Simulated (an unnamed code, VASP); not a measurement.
**Bi2Te3: VASP beside the unnamed code**

File INCAR:

```
PREC     = Accurate       # precision mode
ENCUT    = 500            # plane-wave cutoff, eV
EDIFF    = 1E-6           # SCF threshold, eV
ISMEAR   = 0              # smearing method
SIGMA    = 0.01           # smearing width, eV
LREAL    = F              # projectors in reciprocal space
LASPH    = T              # aspherical terms in the spheres
NELM     = 120            # most SCF steps
ALGO     = Normal         # electronic algorithm
ISIF     = 2              # what is computed and relaxed
LWAVE    = F              # write WAVECAR
LCHARG   = F              # write CHGCAR
GGA      = B5             # functional
ALDAX    = 1.0          
AGGAX    = 1.0          
AGGAC    = 1.0          
ALDAC    = 0.0          
NBANDS   = 32             # bands
GGA_COMPAT= F
```

Contents of KPOINTS:

```
regular mesh
0
Gamma
  3 3 3
```

File POSCAR:

```
Bi2Te3
1.0
    2.2085000000      1.2750780700      9.9466666700
   -2.2085000000      1.2750780700      9.9466666700
    0.0000000000     -2.5501561400      9.9466666700
Bi Te
2 3
Direct
    0.1880000000      0.1880000000      0.1880000000
    0.5980000000      0.5980000000      0.5980000000
    0.3890000000      0.3890000000      0.3890000000
    0.8000000000      0.8000000000      0.8000000000
    0.0000000000      0.0000000000      0.0000000000
```

Input for the unnamed code:

```yaml
crystal:
  lattice:
    - [2.2085, 1.27507807, 9.94666667]
    - [-2.2085, 1.27507807, 9.94666667]
    - [0.0, -2.55015614, 9.94666667]
  atoms:
    - { symbol: Bi, position: [0.188, 0.18800000000000003, 0.188] }
    - { symbol: Bi, position: [0.598, 0.5980000000000001, 0.598] }
    - { symbol: Te, position: [0.389, 0.389, 0.389] }
    - { symbol: Te, position: [0.8, 0.8, 0.8] }
    - { symbol: Te, position: [0.0, 0.0, 0.0] }
basis:
  ecutwfc: 630.0
  xc_grid: 3
kpoints:
  mp_grid:
    grid: [3, 3, 3]
hamiltonian:
  xc: blyp
scf:
  mixing:
    algorithm: broyden
    beta: 0.2
    ndim: 8
  occupations:
    method: fixed
output:
  forces: true
  stress: true
```

Alike in both runs: task single point; functional BLYP; k mesh 3 × 3 × 3; no spin polarisation.

|  | VASP | unnamed code |
| --- | --- | --- |
| version | VASP 6.6.1 | unnamed code |
| potentials or method | VASP PAW PBE potentials, release 64 (Bi_d, Te), cutoff 500 eV | plane waves, PAW |
| occupations | gaussian, width 0.01 eV | fixed |
| valence electrons in the cell | 48 | 78 |

VASP gave:

* pressure (GPa): 5.5
* traceless stress, the component that is largest in VASP (GPa): -0.46
* rms of the force components (eV/Å): 0.560

**Question.** Which values does the unnamed code return?

**Answer.** Pressure (GPa): 5.3; traceless stress, the component that is largest in VASP (GPa): -0.45; rms of the force components (eV/Å): 0.547.

VASP's potentials were made for PBE, not for BLYP. Atom by atom the forces differ by 0.015 eV/Å (rms over components). VASP's potentials hold 48 valence electrons a cell and the unnamed code's 78, so a difference there can come from the potentials and not from the codes.

The k mesh is coarse, so the values compare programs but aren't converged. Spin-orbit coupling is off throughout.
